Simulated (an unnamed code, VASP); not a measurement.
# Two plane-wave programs on MgZr2O3

Contents of INCAR:

```
SYSTEM = MgZr2O3
PREC     = Accurate       ! precision mode
ENCUT    = 600            ! plane-wave cutoff, eV
EDIFF    = 1E-7           ! SCF threshold, eV
ISMEAR   = 0              ! smearing method
SIGMA    = 0.15           ! smearing width, eV
LREAL    = .False.        ! projectors in reciprocal space
LASPH    = .True.         ! aspherical terms in the spheres
NELM     = 120            ! most SCF steps
ALGO     = Normal         ! electronic algorithm
ISIF     = 3              ! what is computed and relaxed
LWAVE    = .False.        ! write WAVECAR
LCHARG   = .False.        ! write CHGCAR
GGA      = PE             ! functional
IBRION   = 2              ! ionic algorithm
NSW      = 36             ! ionic steps
EDIFFG   = -0.08          ! ionic threshold
GGA_COMPAT= .False.      
NELMIN   = 4
```

The input KPOINTS:

```
regular mesh
0
Gamma
  3 3 2
  0 0 0
```

Contents of POSCAR:

```
MgZr2O3
1.0
    4.0530907500      0.0000000000      0.0000000000
   -2.0265453700      3.5100795500      0.0000000000
    0.0000000000      0.0000000000      6.3536775200
Mg Zr O
1 2 3
Direct
    0.3333333300      0.6666666700      0.5000000000
    0.6666666700      0.3333333300      0.0000000000
    0.3333333300      0.6666666700      0.0000000000
    0.0000000000      0.0000000000      0.5000000000
    0.0000000000      0.0000000000      0.0000000000
    0.6666666700      0.3333333300      0.5000000000
```

Input for the unnamed code:

```yaml
crystal:
  lattice:
    - [4.05309075, 0.0, 0.0]
    - [-2.02654537, 3.51007955, 0.0]
    - [0.0, 0.0, 6.35367752]
  atoms:
    - { symbol: Mg, position: [0.33333333, 0.66666667, 0.5] }
    - { symbol: Zr, position: [0.66666667, 0.33333333, 0.0] }
    - { symbol: Zr, position: [0.33333333, 0.66666667, 0.0] }
    - { symbol: O, position: [0.0, 0.0, 0.5] }
    - { symbol: O, position: [0.0, 0.0, 0.0] }
    - { symbol: O, position: [0.66666667, 0.33333333, 0.5] }
basis:
  ecutwfc: 420
kpoints:
  mp_grid: { grid: [3, 3, 2] }
hamiltonian:
  xc: pbe
scf:
  occupations: { method: gaussian, width: 0.15 }
  lower_state_search: "off"
output:
  forces: true
  stress: true
  eigenvalues: true
relax:
  adjacent_minimum: "off"
  f_tol: 0.08
  max_steps: 16
  cell: { stress_tol: 0.8 }
```

Alike in both runs: task relaxation of cell and atoms; functional PBE; k mesh 3 × 3 × 2; occupations gaussian, width 0.15 eV; no spin polarisation.

|  | VASP | unnamed code |
| --- | --- | --- |
| version | VASP 6.6.1 | unnamed code |
| potentials or method | VASP PAW PBE potentials, release 64 (Mg, Zr_sv, O) | scalar-relativistic, plane waves, PAW |
| plane-wave cutoff (eV) | 600 | 420 |
| valence electrons in the cell | 44 | 52 |

The unnamed code gave:

- gap on the k mesh at the Fermi level, each at its own relaxed structure (eV): none
- relaxed volume (Å³/atom): 14.66
- relaxed length of the cell vector where the two differ most in proportion (Å): 4.232

Problem. Which values does VASP return?

Solution. gap on the k mesh at the Fermi level, each at its own relaxed structure (eV): none; relaxed volume (Å³/atom): 14.83; relaxed length of the cell vector where the two differ most in proportion (Å): 4.249.

A gap of «none» marks a metal or a gap that the smearing closes. VASP's potentials hold 44 valence electrons a cell and the unnamed code's 52, so a difference there can come from the potentials and not from the codes.

The k mesh is coarse, so the values compare programs but aren't converged.

Run times:

- unnamed code: 11 s of wall time on 1 thread of an Intel Xeon at 2.7 GHz, started by `dft run input.yaml --threads 1 --pin off --max-ram 2560MiB --backend cpu --events-out ev --progress --plain --runs-dir out`.

Each time is that of a single run on a host shared with other jobs, which can slow it. The unnamed code's time covers its whole relaxation, of 5 steps. The unnamed code was a development build. These times show the scale of the cost.
